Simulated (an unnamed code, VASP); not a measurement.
# Sr in VASP and in the unnamed code

INCAR

```
SYSTEM = Sr
PREC = Accurate
ENCUT = 520
EDIFF = 1E-7
ISMEAR = -1
SIGMA = 0.1
LREAL = .FALSE.
LASPH = .TRUE.
NELM = 60
ALGO = Normal
ISIF = 2
LWAVE = .FALSE.
LCHARG = .FALSE.
GGA = CA
NBANDS = 17
```

Contents of KPOINTS:

```
Automatic mesh
0
G
  7 7 7
  0 0 0
```

File POSCAR:

```
Sr
1.0
    0.0000000000      4.5423671288      4.5423671288
    4.5423671288      0.0000000000      4.5423671288
    4.5423671288      4.5423671288      0.0000000000
Sr
2
Direct
    0.1250000000      0.1250000000      0.1250000000
    0.8750000000      0.8750000000      0.8750000000
```

Input for the unnamed code:

```yaml
crystal:
  lattice:
    - [0.0, 4.5423671288, 4.5423671288]
    - [4.5423671288, 0.0, 4.5423671288]
    - [4.5423671288, 4.5423671288, 0.0]
  atoms:
    - { symbol: Sr, position: [0.125, 0.125, 0.125] }
    - { symbol: Sr, position: [0.875, 0.875, 0.875] }
hamiltonian:
  xc: lda
  pseudopotentials:
    kind: paw
    paw:
      Sr: "pseudopotentials/Sr.paw"
basis:
  ecutwfc: 420
  fft_grid_basis: typed
kpoints:
  mp_grid: { grid: [7, 7, 7], shift: [0, 0, 0] }
magnetization:
  spin_polarized: false
scf:
  occupations: { method: fermi_dirac, width: 0.1 }
  lower_state_search: "off"
output:
  stress: true
```

Alike in both runs: task single point; functional LDA; k mesh 7 × 7 × 7; occupations fermi-dirac, width 0.1 eV; no spin polarisation.

|  | VASP | unnamed code |
| --- | --- | --- |
| version | VASP 6.6.1 | unnamed code |
| potentials or method | VASP PAW LDA potentials, release 64 (Sr_sv) | plane waves (420 eV) with PAW, scalar-relativistic |
| plane-wave cutoff (eV) | 520 | 420 |
| valence electrons in the cell | 20 | 20 |

```tsv
	VASP	unnamed code	unnamed code less VASP
pressure (GPa)	0.1	0.1	+0.01
```

The unnamed code warns that its potentials were made for another functional, while VASP's fit it. LDA's correlation is that of Perdew and Zunger in VASP and of Perdew and Wang (1992) in the unnamed code.

How long it took:

- unnamed code: 1.7 s of wall time on 2 threads of an Intel Xeon Platinum 8259CL (Skylake/Cascade Lake), started by `dft run input.yaml --threads 2 --pin off --max-ram 5120MiB --backend cpu --events-out ev --progress --plain --runs-dir out`.

Each time is that of a single run on a host shared with other jobs, which can slow it. A run may also have computed things that aren't shown. The unnamed code was a development build.
